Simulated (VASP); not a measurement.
# Se (Im-3m) in VASP: a series of runs

Runs on Se. Level: r2SCAN. Tasks: relaxation of cell and atoms, single point.

Everything below comes from runs of VASP 6.6.1. Logs are shortened: lines on timing, memory, paths and dates and some standing lists are left out, and cuts for length are marked.

## (1) The cell of the first run

The structure is cubic, space group Im-3m (No. 229). Conventional cell: a = 2.788 Å, b = 2.788 Å, c = 2.788 Å, α = 90.00°, β = 90.00°, γ = 90.00°. Within 3.2 Å of Se (site symmetry m-3m) lie 14 Se at 2.41 to 2.79 Å.

This isn't the form of Se at room conditions, which is trigonal, of chains.

## (2) Relaxation of cell and atoms, r2SCAN, target pressure 185 GPa, at which the enthalpy is minimised

The input, POSCAR:

```
Se
1.0
   -1.3941577076      1.3941577076      1.3941577076
    1.3941577076     -1.3941577076      1.3941577076
    1.3941577076      1.3941577076     -1.3941577076
Se
1
Direct
    0.0000000000      0.0000000000      0.0000000000
```

The input, INCAR.step1:

```
SYSTEM = Se
  PREC = Accurate
  ENCUT = 550
  ISMEAR = 0
  SIGMA = 0.1
  LREAL = .False.
  LASPH = .True.
  NELM = 120
  GGA = PE
  ALGO = Normal
  EDIFF = 1E-5
  LWAVE = .True.
  LCHARG = .False.
  GGA_COMPAT = .False.
  IBRION = 2
  ISIF = 3
  EDIFFG = -0.005
  NELMIN = 4
  NSW = 100
```

The input, INCAR.step2:

```
SYSTEM = Se
  PREC = Accurate
  ENCUT = 550
  EDIFF = 1E-7
  ISMEAR = 0
  SIGMA = 0.1
  LREAL = .False.
  LASPH = .True.
  NELM = 120
  ALGO = Normal
  ISIF = 3
  LWAVE = .False.
  LCHARG = .False.
  METAGGA = R2SCAN
  LMIXTAU = .True.
  IBRION = 2
  NSW = 80
  EDIFFG = -0.05
  PSTRESS = 1850.0
  ISTART = 1
  GGA_COMPAT = .False.
  NELMIN = 4
```

The input, KPOINTS:

```
regular mesh
0
Gamma
  10 10 10
  0 0 0
```

Potentials or basis: VASP PAW PBE potentials, release 64 (Se).

On the command line:

```bash
$ cat potpaw_PBE.64/Se/POTCAR > POTCAR
$ cp INCAR.step1 INCAR
$ mpirun -np 1 vasp_std > vasp.out
$ cp INCAR.step2 INCAR
$ mpirun -np 1 vasp_std > vasp.out
```

OUTCAR:

```text
SYSTEM = Se
   PREC = Accurate
   ENCUT = 550
   EDIFF = 1E-7
   ISMEAR = 0
   LREAL = .False.
   LASPH = .True.
   NELM = 120
   ISIF = 3
   METAGGA = R2SCAN
   IBRION = 2
   NSW = 80
   EDIFFG = -0.05
   PSTRESS = 1850.0
   ISTART = 1
   NELMIN = 4

 ion  position               nearest neighbor table
   1  0.000  0.000  0.000-

  LATTYP: Found a body centered cubic cell.
 ALAT       =     2.7883154152

  Lattice vectors:

 A1 = (  -1.3941577076,   1.3941577076,   1.3941577076)
 A2 = (   1.3941577076,  -1.3941577076,   1.3941577076)
 A3 = (   1.3941577076,   1.3941577076,  -1.3941577076)

Analysis of symmetry for initial positions (statically):
=====================================================================
 Subroutine PRICEL returns:
 Original cell was already a primitive cell.

 Routine SETGRP: Setting up the symmetry group for a
 body centered cubic supercell.

 Subroutine GETGRP returns: Found 48 space group operations
 (whereof 48 operations were pure point group operations)
 out of a pool of 48 trial point group operations.

The static configuration has the point symmetry O_h .

Analysis of symmetry for dynamics (positions and initial velocities):
=====================================================================
 Subroutine PRICEL returns:
 Original cell was already a primitive cell.

 Routine SETGRP: Setting up the symmetry group for a
 body centered cubic supercell.

 Subroutine GETGRP returns: Found 48 space group operations
 (whereof 48 operations were pure point group operations)
 out of a pool of 48 trial point group operations.

The dynamic configuration has the point symmetry O_h .

 Subroutine INISYM returns: Found 48 space group operations
 (whereof 48 operations are pure point group operations),
 and found     1 'primitive' translations

----------------------------------------------------------------------------------------

                                     Primitive cell

  volume of cell :      10.8392

  direct lattice vectors                    reciprocal lattice vectors
    -1.394157708  1.394157708  1.394157708     0.000000000  0.358639483  0.358639483
     1.394157708 -1.394157708  1.394157708     0.358639483  0.000000000  0.358639483
     1.394157708  1.394157708 -1.394157708     0.358639483  0.358639483  0.000000000

  length of vectors
     2.414751983  2.414751983  2.414751983     0.507192821  0.507192821  0.507192821

  position of ions in fractional coordinates (direct lattice)
     0.000000000  0.000000000  0.000000000

  ion indices of the primitive-cell ions
   primitive index   ion index
                 1           1

----------------------------------------------------------------------------------------

 KPOINTS: regular mesh

Automatic generation of k-mesh.
 Grid dimensions read from file:
 generate k-points for:   10   10   10

 Generating k-lattice:

  Cartesian coordinates                     Fractional coordinates (reciprocal lattice)
     0.000000000  0.035863948  0.035863948     0.100000000  0.000000000  0.000000000
     0.035863948  0.000000000  0.035863948     0.000000000  0.100000000  0.000000000
     0.035863948  0.035863948  0.000000000     0.000000000  0.000000000  0.100000000

  Length of vectors
     0.050719282  0.050719282  0.050719282

  Shift w.r.t. Gamma in fractional coordinates (k-lattice)
     0.000000000  0.000000000  0.000000000

 Subroutine IBZKPT returns following result:
 ===========================================

 Found     47 irreducible k-points:

 Following reciprocal coordinates:
            Coordinates               Weight
  0.000000  0.000000  0.000000      1.000000
  0.100000  0.000000  0.000000     12.000000
  0.200000  0.000000  0.000000     12.000000
  0.300000  0.000000  0.000000     12.000000
  0.400000  0.000000  0.000000     12.000000
  0.500000  0.000000  0.000000      6.000000
[... 16 lines left out ...]
  0.300000  0.300000  0.100000      8.000000
 -0.300000  0.300000  0.100000     24.000000
 [... further k-points ...]
   k-points           NKPTS =     47   k-points in BZ     NKDIM =     47   number of bands    NBANDS=      7
   number of dos      NEDOS =    301   number of ions     NIONS =      1
   total plane-waves  NPLWV =   5832
   dimension x,y,z NGX =    18 NGY =   18 NGZ =   18
   dimension x,y,z NGXF=    36 NGYF=   36 NGZF=   36
   ions per type =               1
   NGX,Y,Z   is equivalent  to a cutoff of  12.39, 12.39, 12.39 a.u.
   NGXF,Y,Z  is equivalent  to a cutoff of  24.78, 24.78, 24.78 a.u.
 SYSTEM =  Se
   PREC   = accura    normal or accurate (medium, high low for compatibility)
   ISTART =      1    job   : 0-new  1-cont  2-samecut
   ICHARG =      0    charge: 1-file 2-atom 10-const
   ISPIN  =      1    spin polarized calculation?
   LNONCOLLINEAR =      F non collinear calculations
   LSORBIT =      F    spin-orbit coupling
   LASPH  =      T    aspherical Exc in radial PAW
   ENCUT  =  550.0 eV  40.42 Ry    6.36 a.u.   4.62  4.62  4.62*2*pi/ulx,y,z
   NELM   =    120;   NELMIN=  4; NELMDL=  0     # of ELM steps
   EDIFF  = 0.1E-06   stopping-criterion for ELM
   LREAL  =      F    real-space projection
   EDIFFG = -.5E-01   stopping-criterion for IOM
   NSW    =     80    number of steps for IOM
   IBRION =      2    ionic relax: 0-MD 1-quasi-New 2-CG
   NFREE  =      1    steps in history (QN), initial steepest desc. (CG)
   ISIF   =      3    stress and relaxation
   ISYM   =      2    0-nonsym 1-usesym 2-fastsym
   POTIM  = 0.5000    time-step for ionic-motion
   TEBEG  =    0.0;   TEEND  =   0.0 temperature during run
   PSTRESS= 1850.0 pullay stress
   NELECT =       6.0000    total number of electrons
   NUPDOWN=      -1.0000    fix difference up-down
   EMIN   =  10.00;   EMAX   =-10.00  energy-range for DOS
   EFERMI =   0.00;   METHOD = LEGACY
   ISMEAR =     0;   SIGMA  =   0.10  broadening in eV -4-tet -1-fermi 0-gaus
   EFERMI_NEDOS =   21; number of points for ismear=-14 and -15
   IALGO  =     38    algorithm
   IMIX   =      4    mixing-type and parameters
     AMIX     =   0.40;   BMIX     =  1.00
     AMIX_MAG =   1.60;   BMIX_MAG =  1.00
  volume/ion in A,a.u.               =      10.84        73.15
  Fermi-wavevector in a.u.,A,eV,Ry     =   1.344188  2.540147 24.583569  1.806841
  Thomas-Fermi vector in A             =   2.472202
   LORBIT       =      0    0 simple, 1 ext, 2 COOP (PROOUT), +10 PAW based schemes
   METAGGA = R2SCAN    functional components
   LHFCALC =     F    Hartree Fock is set to
   AEXX    =    0.0000 exact exchange contribution
   IVDW    =     0    specifies the selected vdW correction
   LEPSILON=     F    determine dielectric tensor
   LRPA    =     F    only Hartree local field effects (RPA)
 conjugate gradient relaxation of ions
 non-spin polarized calculation
 Gauss-broadening in eV      SIGMA  =   0.10
  energy-cutoff  :      550.00
  volume of cell :       10.84
 maximum number of plane-waves:       329
   NGX =  9   NGY =  9   NGZ =  9

--------------------------------------- Ionic step        1  -------------------------------------------

 number of electron       6.0000002 magnetization

 Free energy of the ion-electron system (eV)
  ---------------------------------------------------
  ext. energy  EPLUGINS =         0.00000000
  ---------------------------------------------------
  free energy    TOTEN  =       -10.43726671 eV

  energy without entropy =      -10.43482241  energy(sigma->0) =      -10.43604456

------------------------ aborting loop because EDIFF is reached ----------------------------------------

  FORCE on cell =-STRESS in cart. coord.  units (eV):
  Direction    XX          YY          ZZ          XY          YZ          ZX
  --------------------------------------------------------------------------------------
  -------------------------------------------------------------------------------------
  Total       12.6191282     12.6191282     12.6191282      0.0000000     -0.0000000      0.0000000
  in kB     1865.2808425   1865.2808425   1865.2808425      0.0000000     -0.0000000      0.0000000
  external PRESSURE =      15.2808425 kB  Pullay stress =    1850.0000000 kB
[... 59 lines left out ...]
  enthalpy is  TOTEN    =         2.0821776192 eV   P V=       12.7039431747

--------------------------------------- Ionic step        3  -------------------------------------------

 number of electron       6.0000002 magnetization

 Free energy of the ion-electron system (eV)
  ---------------------------------------------------
  ext. energy  EPLUGINS =         0.00000000
  ---------------------------------------------------
  free energy    TOTEN  =       -10.46479372 eV

  energy without entropy =      -10.46238980  energy(sigma->0) =      -10.46359176

 E-fermi :  15.8965     XC(G=0): -14.5284

 val. band max:       15.8362097682   @ k =  -0.2000   0.2000   0.2000
 cond. band min:      15.9010789116   @ k =   0.5000   0.5000   0.2000
 fundamental gap:      0.0648691434
 Fermi energy:        15.8964553697

 k-point     1 :       0.0000    0.0000    0.0000
  band No.  band energies     occupation
      1      -9.7330      2.00000
      2      23.8355      0.00000
      3      23.8355      0.00000
      4      23.8355      0.00000
      5      30.2624      0.00000
      6      30.2624      0.00000
      7      30.2624      0.00000
[... 221 lines left out ...]
 k-point    24 :      -0.3000    0.3000    0.1000
  band No.  band energies     occupation
      1      -5.7232      2.00000
      2      10.2693      2.00000
      3      16.2864      0.00000
      4      19.4673      0.00000
      5      26.1320      0.00000
      6      26.8547      0.00000
      7      30.6578      0.00000

 [... further k-points ...]
[... 5 lines left out ...]
  --------------------------------------------------------------------------------------
  -------------------------------------------------------------------------------------
  Total       12.5436031     12.5436031     12.5436031      0.0000000      0.0000000     -0.0000000
  in kB     1850.0643888   1850.0643888   1850.0643888      0.0000000      0.0000000     -0.0000000
  external PRESSURE =       0.0643888 kB  Pullay stress =    1850.0000000 kB
[... 16 lines left out ...]
  FREE ENERGIE OF THE ION-ELECTRON SYSTEM (eV)
  ---------------------------------------------------
  free  energy   TOTEN  =       -10.4647937189 eV

  energy  without entropy=      -10.4623897998  energy(sigma->0) =      -10.46359176

  enthalpy is  TOTEN    =         2.0783728425 eV   P V=       12.5431665615

 reached required accuracy - stopping structural energy minimisation
```

Wall time 65 s (1 thread of Intel Xeon (Emerald Rapids), shared host); peak memory 0.12 GiB.

What came out:

```yaml
Free_energy: -10.4648 eV
Relaxed_volume: 10.86 Å³/atom
Relaxed_cell: a = 2.417 Å, b = 2.417 Å, c = 2.417 Å, α = 109.47°, β = 109.47°, γ = 109.47°
Space_group_after_relaxing_to_0.1_Å: Im-3m (No. 229)
Energy_change_on_relaxing_the_run_minimises_the_enthalpy: -27.5 meV/atom
Ionic_steps: 3
Pressure_after_relaxing: 185.0 GPa
Band_gap_on_the_k_mesh: zero (bands 3 and 4 overlap by 15.13 eV)
```

Step by step:
| step | energy change (eV) | largest force (eV/Å) | pressure (GPa) | volume (Å³) |
| --- | --- | --- | --- | --- |
| 1 | 0.0000 | 0.0000 | 186.53 | 10.84 |
| 2 | -0.1845 | 0.0000 | 176.36 | 11.00 |
| 3 | -0.0275 | 0.0000 | 185.01 | 10.86 |

Final structure:
```
CELL_PARAMETERS angstrom
-1.39517 1.39517 1.39517
1.39517 -1.39517 1.39517
1.39517 1.39517 -1.39517
ATOMIC_POSITIONS crystal
Se 0.00000 0.00000 0.00000
```

Caveat: the cell is relaxed towards a set pressure, so the run minimises the enthalpy, not the energy; the PAW data sets were made with another functional, which shifts forces and pressure a little.

## (3) Single point, r2SCAN

POSCAR is that of step 2.

The input, INCAR.step1:

```
SYSTEM = Se
  PREC = Accurate
  ENCUT = 550
  ISMEAR = 0
  SIGMA = 0.1
  LREAL = .FALSE.
  LASPH = .TRUE.
  NELM = 120
  NBANDS = 9
  GGA = PE
  ALGO = Normal
  EDIFF = 1E-5
  LWAVE = .TRUE.
  LCHARG = .FALSE.
  GGA_COMPAT = .FALSE.
```

The input, INCAR.step2:

```
SYSTEM = Se
  PREC = Accurate
  ENCUT = 550
  EDIFF = 1E-6
  ISMEAR = 0
  SIGMA = 0.1
  LREAL = .FALSE.
  LASPH = .TRUE.
  NELM = 120
  ALGO = Normal
  ISIF = 2
  LWAVE = .FALSE.
  LCHARG = .FALSE.
  METAGGA = R2SCAN
  LMIXTAU = .TRUE.
  NBANDS = 9
  ISTART = 1
  GGA_COMPAT = .FALSE.
```

The input, KPOINTS:

```
Automatic mesh
0
G
  8 8 8
  0 0 0
```

Potentials or basis: VASP PAW PBE potentials, release 64 (Se).

On the command line:

```bash
$ cat potpaw_PBE.64/Se/POTCAR > POTCAR
$ cp INCAR.step1 INCAR
$ mpirun -np 1 vasp_std > vasp.out
$ cp INCAR.step2 INCAR
$ mpirun -np 1 vasp_std > vasp.out
```

Run time: 23 s. Hardware: 1 thread of Intel Xeon 8481C, shared host; peak memory 0.12 GiB.

Results (log left out):

* Free energy: -10.4758 eV
* Pressure: 185.4 GPa
* Band gap on the k mesh: zero (bands 3 and 4 overlap by 17.16 eV)

Levels at points of the mesh, in eV from the Fermi level:
```tsv
k point	band 1	band 2	band 3	band 4	band 5	band 6
(0.00, 0.00, 0.00)	-25.42	8.23	8.23	8.23	14.65	14.65
(0.50, 0.00, 0.00)	-16.37	-14.14	0.52	4.45	7.58	8.85
(0.50, 0.50, 0.50)	-7.77	-6.94	-6.94	-6.94	0.40	0.40
```

Caveat: the k points lie up to 0.40 Å⁻¹ apart, too coarse for converged energies and pressures of a metal; the PAW data sets were made with another functional, which shifts forces and pressure a little.

(Part 1 of 2 ends here.)

The gap in the log of VASP goes by the Fermi energy; the results here count the filled bands.